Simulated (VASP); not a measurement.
Mg3CdS2:

```
CELL_PARAMETERS angstrom
4.90646 0.00000 0.00000
-2.45323 4.24912 0.00000
0.00000 0.00000 5.85975
ATOMIC_POSITIONS crystal
Mg 0.50000 0.00000 0.36451
Mg 0.00000 0.50000 0.36451
Mg 0.50000 0.50000 0.36451
Cd 0.00000 0.00000 0.81768
S 0.33333 0.66667 0.70667
S 0.66667 0.33333 0.70667
```

The cell was generated, and may not be a known phase.

* Program: VASP 6.6.1
* Task: relaxation of cell and atoms
* Functional: PBE
* Potentials or basis: VASP PAW PBE potentials, release 64 (Mg, Cd, S)
* Cutoff: 600 eV
* k mesh: 4 × 4 × 3
* Occupations: gaussian, width 0.2 eV
* Spin: no spin polarisation

At the start: pressure 17.0 GPa; volume 20.36 Å³/atom.

Question: How do energy, volume and symmetry change on relaxing?

Answer: Over 26 steps the energy falls by 1129.0 meV/atom and the volume is 22.23 Å³/atom (+9.2 %); space group P6mm (No. 183, to 0.1 Å) before and after.

The path:
```csv
step,energy change (eV),largest force (eV/Å),pressure (GPa),volume (Å³)
1,0.0000,0.8203,16.97,122.16
2,-2.6013,1.2208,-1.37,163.49
3,-2.6198,1.3353,-2.01,167.11
4,-3.6528,1.1343,-0.79,165.38
5,-4.8288,2.8608,7.11,151.42
6,-5.0909,1.7801,4.05,156.26
7,-5.4997,1.3147,1.42,163.91
8,-5.6267,0.9579,-0.30,169.71
9,-5.6319,0.8899,-0.59,170.73
10,-5.7318,0.8119,-0.90,168.24
11,-6.0006,0.5556,-1.83,160.90
12,-6.3562,0.1858,-2.91,146.72
13,-5.5156,1.6821,8.32,120.43
14,-6.3988,0.1430,-2.82,143.69
15,-6.4341,0.0501,-1.82,136.40
16,-6.5315,0.1328,-0.24,131.58
17,-6.5460,0.2464,0.66,129.43
18,-6.6179,0.2197,0.39,130.44
19,-6.7489,0.1224,-0.26,133.26
20,-6.7636,0.1070,-1.52,138.06
21,-6.7656,0.0968,-1.23,136.99
22,-6.7670,0.0823,-0.96,136.14
23,-6.7682,0.0678,-0.58,134.75
24,-6.7688,0.0633,-0.71,135.26
25,-6.7688,0.0581,-0.65,135.03
26,-6.7739,0.0661,-0.14,133.37
```

Final structure:
```cif
data_structure
_symmetry_space_group_name_H-M 'P 1'
_symmetry_Int_Tables_number 1
_cell_length_a 6.5534
_cell_length_b 6.5534
_cell_length_c 3.5859
_cell_angle_alpha 90.000
_cell_angle_beta 90.000
_cell_angle_gamma 120.000
_cell_volume 133.37
loop_
_atom_site_label
_atom_site_type_symbol
_atom_site_fract_x
_atom_site_fract_y
_atom_site_fract_z
_atom_site_occupancy
Mg1 Mg 0.50000 0.00000 0.29632 1
Mg2 Mg 0.00000 0.50000 0.29632 1
Mg3 Mg 0.50000 0.50000 0.29632 1
Cd1 Cd 0.00000 0.00000 0.84234 1
S1 S 0.33333 0.66667 0.79664 1
S2 S 0.66667 0.33333 0.79664 1
```

Caveat: the k points lie up to 0.58 Å⁻¹ apart in the final cell, too coarse for converged energies and pressures of a metal; a cell axis changed by over 15 % at a fixed basis, so the end point is rough; the relaxation stopped at a loose force limit of 0.08 eV/Å, so its end isn't a converged minimum.

Timing: the PBE cell relaxation behind this (6 atoms in its input) took 8 min (wall time) on one MPI rank of Intel Xeon 8481C. Launch command: `mpirun -np 1 vasp_std > vasp.out`. The host was shared with other jobs, which can slow a run.
